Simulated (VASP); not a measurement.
# Mn (Fm-3m) in VASP: a series of runs

Runs on Mn. Level: PBE. Tasks: single point.

Program: VASP 6.6.1. These are calculated values, not measurements. Logs are shortened: lines on timing, memory, paths and dates and some standing lists are left out, and cuts for length are marked.

## (1) The cell of the first run

The structure is cubic, space group Fm-3m (No. 225). Conventional cell: a = 3.550 Å, b = 3.550 Å, c = 3.550 Å, α = 90.00°, β = 90.00°, γ = 90.00°. Within 3.3 Å of Mn (site symmetry m-3m) lie 12 Mn at 2.51 Å.

This isn't the form of Mn at room conditions, which is a 58-atom cubic cell.

## (2) Single point, PBE, non-collinear spin, typed start

INCAR reads:

```
PREC = Accurate
ENCUT = 500
EDIFF = 1E-6
ISMEAR = 0
SIGMA = 0.1
LREAL = F
LASPH = T
NELM = 200
ALGO = Normal
ISIF = 2
LWAVE = F
LCHARG = F
LNONCOLLINEAR = T
MAGMOM = 0 0 2 0 0 2 0 0 2 0 0 2
LORBIT = 11
LMAXMIX = 4
GGA = PE
NBANDS = 66
GGA_COMPAT = F
```

KPOINTS reads:

```
regular mesh
0
Gamma
  4 4 4
```

POSCAR reads:

```
Mn
1.0
    3.5500000000      0.0000000000      0.0000000000
    0.0000000000      3.5500000000      0.0000000000
    0.0000000000      0.0000000000      3.5500000000
Mn
4
Direct
    0.0000000000      0.0000000000      0.0000000000
    0.5000000000      0.5000000000      0.0000000000
    0.5000000000      0.0000000000      0.5000000000
    0.0000000000      0.5000000000      0.5000000000
```

Potentials or basis: VASP PAW PBE potentials, release 64 (Mn_pv).

Command:

```bash
cat potpaw_PBE.64/Mn_pv/POTCAR > POTCAR
mpirun -np 1 vasp_ncl > vasp.out
```

OUTCAR:

```text
PREC = Accurate
   ENCUT = 500
   EDIFF = 1E-6
   ISMEAR = 0
   LREAL = F
   LASPH = T
   NELM = 200
   ISIF = 2
   LNONCOLLINEAR = T
   LORBIT = 11
   GGA = PE

 ion  position               nearest neighbor table
   1  0.000  0.000  0.000-   2 2.51   3 2.51   4 2.51   3 2.51   4 2.51   2 2.51   4 2.51   4 2.51
                             2 2.51   3 2.51   3 2.51   2 2.51
   2  0.500  0.500  0.000-   1 2.51   3 2.51   4 2.51   3 2.51   4 2.51   1 2.51   3 2.51   3 2.51
                             1 2.51   4 2.51   4 2.51   1 2.51
   3  0.500  0.000  0.500-   1 2.51   2 2.51   4 2.51   1 2.51   2 2.51   2 2.51   4 2.51   2 2.51
                             1 2.51   4 2.51   1 2.51   4 2.51
   4  0.000  0.500  0.500-   1 2.51   2 2.51   3 2.51   1 2.51   2 2.51   1 2.51   3 2.51   1 2.51
                             2 2.51   3 2.51   2 2.51   3 2.51

  LATTYP: Found a simple cubic cell.
 ALAT       =     3.5500000000

  Lattice vectors:

 A1 = (   3.5500000000,   0.0000000000,   0.0000000000)
 A2 = (   0.0000000000,   3.5500000000,   0.0000000000)
 A3 = (   0.0000000000,   0.0000000000,   3.5500000000)

Analysis of symmetry for initial positions (statically):
=====================================================================
 Subroutine PRICEL returns following result:

  LATTYP: Found a face centered cubic cell.
 ALAT       =     3.5500000000
[... 12 lines left out ...]
 Subroutine GETGRP returns: Found 48 space group operations
 (whereof 48 operations were pure point group operations)
 out of a pool of 48 trial point group operations.

The static configuration has the point symmetry O_h .

Analysis of symmetry for dynamics (positions and initial velocities):
=====================================================================
 Subroutine PRICEL returns following result:

  LATTYP: Found a face centered cubic cell.
 ALAT       =     3.5500000000
[... 12 lines left out ...]
 Subroutine GETGRP returns: Found 48 space group operations
 (whereof 48 operations were pure point group operations)
 out of a pool of 48 trial point group operations.

The dynamic configuration has the point symmetry O_h .

Analysis of structural, dynamic, and magnetic symmetry:
=====================================================================
 Subroutine PRICEL returns following result:

  LATTYP: Found a face centered cubic cell.
 ALAT       =     3.5500000000
[... 12 lines left out ...]
 Subroutine GETGRP returns: Found  8 space group operations
 (whereof  8 operations were pure point group operations)
 out of a pool of 48 trial point group operations.

The overall configuration has the point symmetry C_4h.

 Subroutine INISYM returns: Found  8 space group operations
 (whereof  8 operations are pure point group operations),
 and found     4 'primitive' translations

----------------------------------------------------------------------------------------

                                     Primitive cell

  volume of cell :      11.1847

  direct lattice vectors                    reciprocal lattice vectors
     1.775000000 -1.775000000  0.000000000     0.281690141 -0.281690141 -0.281690141
     1.775000000  0.000000000  1.775000000     0.281690141  0.281690141  0.281690141
     0.000000000 -1.775000000  1.775000000    -0.281690141 -0.281690141  0.281690141

  length of vectors
     2.510229073  2.510229073  2.510229073     0.487901636  0.487901636  0.487901636

  position of ions in fractional coordinates (direct lattice)
     0.000000000  0.000000000  0.000000000

  ion indices of the primitive-cell ions
   primitive index   ion index
                 1           1

----------------------------------------------------------------------------------------

 KPOINTS: regular mesh

Automatic generation of k-mesh.
 Grid dimensions read from file:
 generate k-points for:    4    4    4

 Generating k-lattice:

  Cartesian coordinates                     Fractional coordinates (reciprocal lattice)
     0.070422535  0.000000000  0.000000000     0.250000000  0.000000000  0.000000000
     0.000000000  0.070422535  0.000000000     0.000000000  0.250000000  0.000000000
     0.000000000  0.000000000  0.070422535     0.000000000  0.000000000  0.250000000

  Length of vectors
[... 36 lines left out ...]
   NGX,Y,Z   is equivalent  to a cutoff of  13.11, 13.11, 13.11 a.u.
   NGXF,Y,Z  is equivalent  to a cutoff of  26.22, 26.22, 26.22 a.u.
 SYSTEM =  unknown system
   PREC   = accura    normal or accurate (medium, high low for compatibility)
   ISTART =      0    job   : 0-new  1-cont  2-samecut
   ICHARG =      2    charge: 1-file 2-atom 10-const
   ISPIN  =      1    spin polarized calculation?
   LNONCOLLINEAR =      T non collinear calculations
   LSORBIT =      F    spin-orbit coupling
   LASPH  =      T    aspherical Exc in radial PAW
   ENCUT  =  500.0 eV  36.75 Ry    6.06 a.u.   6.47  6.47  6.47*2*pi/ulx,y,z
   NELM   =    200;   NELMIN=  2; NELMDL= -5     # of ELM steps
   EDIFF  = 0.1E-05   stopping-criterion for ELM
   LREAL  =      F    real-space projection
   EDIFFG = 0.1E-04   stopping-criterion for IOM
   NSW    =      0    number of steps for IOM
   IBRION =     -1    ionic relax: 0-MD 1-quasi-New 2-CG
   NFREE  =      0    steps in history (QN), initial steepest desc. (CG)
   ISIF   =      2    stress and relaxation
   ISYM   =      2    0-nonsym 1-usesym 2-fastsym
   POTIM  = 0.5000    time-step for ionic-motion
   TEBEG  =    0.0;   TEEND  =   0.0 temperature during run
   PSTRESS=    0.0 pullay stress
   NELECT =      52.0000    total number of electrons
   NUPDOWN=      -1.0000    fix difference up-down
   EMIN   =  10.00;   EMAX   =-10.00  energy-range for DOS
   EFERMI =   0.00;   METHOD = LEGACY
   ISMEAR =     0;   SIGMA  =   0.10  broadening in eV -4-tet -1-fermi 0-gaus
   EFERMI_NEDOS =   21; number of points for ismear=-14 and -15
   IALGO  =     38    algorithm
   IMIX   =      4    mixing-type and parameters
     AMIX     =   0.40;   BMIX     =  1.00
     AMIX_MAG =   1.60;   BMIX_MAG =  1.00
  volume/ion in A,a.u.               =      11.18        75.48
  Fermi-wavevector in a.u.,A,eV,Ry     =   1.721264  3.252718 40.310678  2.962751
  Thomas-Fermi vector in A             =   2.797549
   LORBIT       =     11    0 simple, 1 ext, 2 COOP (PROOUT), +10 PAW based schemes
   GGA     = PE    functional components
   LHFCALC =     F    Hartree Fock is set to
   AEXX    =    0.0000 exact exchange contribution
   IVDW    =     0    specifies the selected vdW correction
   LEPSILON=     F    determine dielectric tensor
   LRPA    =     F    only Hartree local field effects (RPA)
 Gauss-broadening in eV      SIGMA  =   0.10
  energy-cutoff  :      500.00
  volume of cell :       44.74
 maximum number of plane-waves:      2282
 NGX is ok and might be reduce to    28

 number of electron      52.0000081 magnetization      -0.0000000     -0.0000000      2.1955875

 number of electron      52.0000081 magnetization       0.0000000      0.0000000      2.1957461

 number of electron      52.0000081 magnetization       0.0000000     -0.0000000      2.1956763

 Free energy of the ion-electron system (eV)
  ---------------------------------------------------
  ext. energy  EPLUGINS =         0.00000000
  ---------------------------------------------------
  free energy    TOTEN  =       -35.60333881 eV

  energy without entropy =      -35.57240955  energy(sigma->0) =      -35.58787418

 E-fermi :   9.9159     XC(G=0): -13.7745

 val. band max:        9.9067035463   @ k =   0.0000   0.0000   0.5000
 cond. band min:       9.9653790503   @ k =   0.5000   0.0000   0.0000
 fundamental gap:      0.0586755040
 Fermi energy:         9.9158572562

 k-point     1 :       0.0000    0.0000    0.0000
  band No.  band energies     occupation
      1     -38.5942      1.00000
      2     -38.5941      1.00000
      3     -38.5941      1.00000
      4     -38.2131      1.00000
      5     -38.2131      1.00000
      6     -38.2131      1.00000
[... 1195 lines left out ...]
     63      11.3244      0.00000
     64      11.3244      0.00000
 [bands above 64 left out]

------------------------ aborting loop because EDIFF is reached ----------------------------------------

  FORCE on cell =-STRESS in cart. coord.  units (eV):
  Direction    XX          YY          ZZ          XY          YZ          ZX
  --------------------------------------------------------------------------------------
  -------------------------------------------------------------------------------------
  Total       -2.3668693     -2.3668693     -2.3665933     -0.0000002     -0.0000000      0.0000000
  in kB      -84.7617279    -84.7617279    -84.7518450     -0.0000069     -0.0000000      0.0000000
  external PRESSURE =     -84.7584336 kB  Pullay stress =       0.0000000 kB

 VOLUME and BASIS-vectors are now :
 -----------------------------------------------------------------------------
  energy-cutoff  :      500.00
  volume of cell :       44.74
      direct lattice vectors                 reciprocal lattice vectors
     3.550000000  0.000000000  0.000000000     0.281690141  0.000000000  0.000000000
     0.000000000  3.550000000  0.000000000     0.000000000  0.281690141  0.000000000
     0.000000000  0.000000000  3.550000000     0.000000000  0.000000000  0.281690141

 POSITION                                       TOTAL-FORCE (eV/Angst)
 -----------------------------------------------------------------------------------
      0.00000      0.00000      0.00000         0.000000     -0.000000     -0.000000
      1.77500      1.77500      0.00000        -0.000000      0.000000      0.000000
      1.77500      0.00000      1.77500        -0.000000      0.000000     -0.000000
      0.00000      1.77500      1.77500         0.000000     -0.000000      0.000000
 -----------------------------------------------------------------------------------
    total drift:                                0.000000      0.000000      0.000000

  FREE ENERGIE OF THE ION-ELECTRON SYSTEM (eV)
  ---------------------------------------------------
  free  energy   TOTEN  =       -35.6033388058 eV

  energy  without entropy=      -35.5724095523  energy(sigma->0) =      -35.58787418

 total charge

# of ion       s       p       d       tot
------------------------------------------
    1        0.412   6.374   5.121  11.907
    2        0.412   6.374   5.121  11.907
    3        0.412   6.374   5.121  11.907
    4        0.412   6.374   5.121  11.907
--------------------------------------------------
tot          1.649  25.497  20.484  47.629

 magnetization (x)

# of ion       s       p       d       tot
------------------------------------------
    1       -0.000  -0.000   0.000   0.000
    2       -0.000   0.000   0.000   0.000
    3       -0.000  -0.000   0.000   0.000
    4       -0.000   0.000   0.000   0.000
--------------------------------------------------
tot         -0.000   0.000   0.000   0.000

 magnetization (y)

# of ion       s       p       d       tot
------------------------------------------
    1       -0.000   0.000   0.000   0.000
    2       -0.000   0.000   0.000   0.000
    3       -0.000   0.000   0.000   0.000
    4        0.000   0.000   0.000   0.000
--------------------------------------------------
tot         -0.000   0.000   0.000   0.000

 magnetization (z)

# of ion       s       p       d       tot
------------------------------------------
    1       -0.001   0.001   0.539   0.539
    2       -0.001   0.001   0.539   0.539
    3       -0.001   0.001   0.539   0.539
    4       -0.001   0.001   0.539   0.539
--------------------------------------------------
tot         -0.004   0.006   2.155   2.156
```

Run time: 4.9 min. Hardware: 1 thread of Oxide Virtual Turin-like, shared host; peak memory 0.24 GiB.

What came out:

```
Free energy                                           : -35.6033 eV
Pressure                                              : -8.5 GPa
Band gap on the k mesh                                : zero (bands 52 and 53 overlap by 2.26 eV)
Net moment                                            : 2.20 μB per cell
Valence electrons inside the program's atomic spheres : Mn 11.91
```

Moments on the atoms (μB; x, y, z):
```
Mn  0.00 0.00 0.54
Mn  0.00 0.00 0.54
Mn  0.00 0.00 0.54
Mn  0.00 0.00 0.54
```

Caveat: the k points lie up to 0.44 Å⁻¹ apart, too coarse for converged energies and pressures of a metal.

## (3) Single point, PBE, non-collinear spin, typed start

INCAR reads:

```
ALGO = Normal ; EDIFF = 1E-6
ENCUT = 500 ; GGA = PE
GGA_COMPAT = F ; ISIF = 2
ISMEAR = 0 ; LASPH = T
LCHARG = F ; LMAXMIX = 4
LNONCOLLINEAR = T ; LORBIT = 11
LREAL = F ; LWAVE = F
MAGMOM = 0 0 2 0 0 -2 0 0 2 0 0 -2 ; NBANDS = 66
NELM = 200 ; PREC = Accurate
SIGMA = 0.1
```

KPOINTS reads:

```
k-points
0
Gamma
  4 4 4
```

POSCAR is that of step 2.

Potentials or basis: VASP PAW PBE potentials, release 64 (Mn_pv).

Command:

```bash
cat potpaw_PBE.64/Mn_pv/POTCAR > POTCAR
mpirun -np 1 vasp_ncl > vasp.out
```

It took 12 min on 1 thread of Oxide Virtual Turin-like, shared host; peak memory 0.29 GiB.

Results (log left out):

| Quantity | Value |
| --- | --- |
| Free energy | -35.8509 eV |
| Pressure | 1.0 GPa |
| Band gap on the k mesh | zero (bands 52 and 53 overlap by 2.25 eV) |
| Net moment | 0.00 μB per cell |
| Valence electrons inside the program's atomic spheres | Mn 11.91 |

Stress tensor (GPa, compression positive):
```
 3.83  0.00  0.00
 0.00 -4.63  0.00
 0.00  0.00  3.83
```

Levels at points of the mesh, in eV from the Fermi level:
| k point | band 48 | band 49 | band 50 | band 51 | band 52 | band 53 | band 54 | band 55 | band 56 | band 57 |
| --- | --- | --- | --- | --- | --- | --- | --- | --- | --- | --- |
| (0.00, 0.00, 0.00) | 0.70 | 1.42 | 1.42 | 1.53 | 1.53 | 2.14 | 2.14 | 2.14 | 2.14 | 2.14 |
| (0.50, 0.00, 0.00) | -0.84 | 0.42 | 0.42 | 0.42 | 0.42 | 0.43 | 0.43 | 0.43 | 0.43 | 0.99 |
| (0.00, 0.50, 0.00) | -0.47 | -0.47 | -0.47 | -0.33 | -0.33 | 0.27 | 0.27 | 0.27 | 0.27 | 1.03 |
| (0.00, 0.00, 0.50) | -0.84 | 0.42 | 0.42 | 0.42 | 0.42 | 0.43 | 0.43 | 0.43 | 0.43 | 0.99 |
| (0.50, 0.50, 0.00) | -1.38 | -0.88 | -0.88 | -0.88 | -0.88 | 0.65 | 0.65 | 0.65 | 0.65 | 0.73 |
| (0.00, 0.50, 0.50) | -1.38 | -0.88 | -0.88 | -0.88 | -0.88 | 0.65 | 0.65 | 0.65 | 0.65 | 0.73 |
| (0.50, 0.00, 0.50) | -1.12 | -0.92 | -0.92 | -0.92 | -0.92 | -0.17 | -0.17 | -0.17 | -0.17 | 0.92 |
| (0.50, 0.50, 0.50) | -0.59 | 0.40 | 0.40 | 0.40 | 0.40 | 0.51 | 0.51 | 0.51 | 0.51 | 1.44 |

Moments on the atoms (μB; x, y, z):
```
Mn   0.00  0.00  1.58
Mn   0.00  0.00 -1.58
Mn   0.00  0.00  1.58
Mn   0.00  0.00 -1.58
```

Caveat: the k points lie up to 0.44 Å⁻¹ apart, too coarse for converged energies and pressures of a metal.

The gap in the log of VASP goes by the Fermi energy; the results here count the filled bands.